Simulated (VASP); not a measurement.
Crystal: Pb.

```
Pb
1.0
     0.00000    3.44231    3.44231
     3.44231    0.00000    3.44231
     3.44231    3.44231    0.00000
Pb
2
Direct
  0.00000 0.00000 0.00000
  0.25000 0.25000 0.25000
```

This isn't the form of Pb at room conditions, which is fcc.

```yaml
Program: VASP 6.6.1
Task: relaxation of cell and atoms
Functional: PBE
Potentials_or_basis: VASP PAW PBE potentials, release 64 (Pb_d)
Cutoff: 600 eV
k_mesh: 10 × 10 × 10
Occupations: gaussian, width 0.1 eV
Spin: no spin polarisation
```

At the start: pressure 2.2 GPa; volume 40.79 Å³/atom.

Problem. Where does the relaxation end?

Solution. Over 3 steps the energy falls by 20.0 meV/atom and the volume is 43.87 Å³/atom (+7.6 %); space group Fd-3m (No. 227, to 0.1 Å) before and after.

Step by step:
```csv
step,energy change (eV),largest force (eV/Å),pressure (GPa),volume (Å³)
1,0.0000,0.0000,2.23,81.58
2,-0.0396,0.0000,-0.20,88.47
3,-0.0401,0.0000,0.02,87.75
```

Final structure:
```yaml
crystal:
  lattice:
    - [0.00000, 3.52695, 3.52695]
    - [3.52695, 0.00000, 3.52695]
    - [3.52695, 3.52695, 0.00000]
  atoms:
    - { symbol: Pb, position: [0.00000, 0.00000, 0.00000] }
    - { symbol: Pb, position: [0.25000, 0.25000, 0.25000] }
```

Run time: the PBE cell relaxation behind this (2 atoms in its input) took 2.5 min of wall time on one MPI rank of virtual AMD Turin. Launch command: `mpirun -np 1 vasp_std > vasp.out`. The host was shared, so the time is rough.
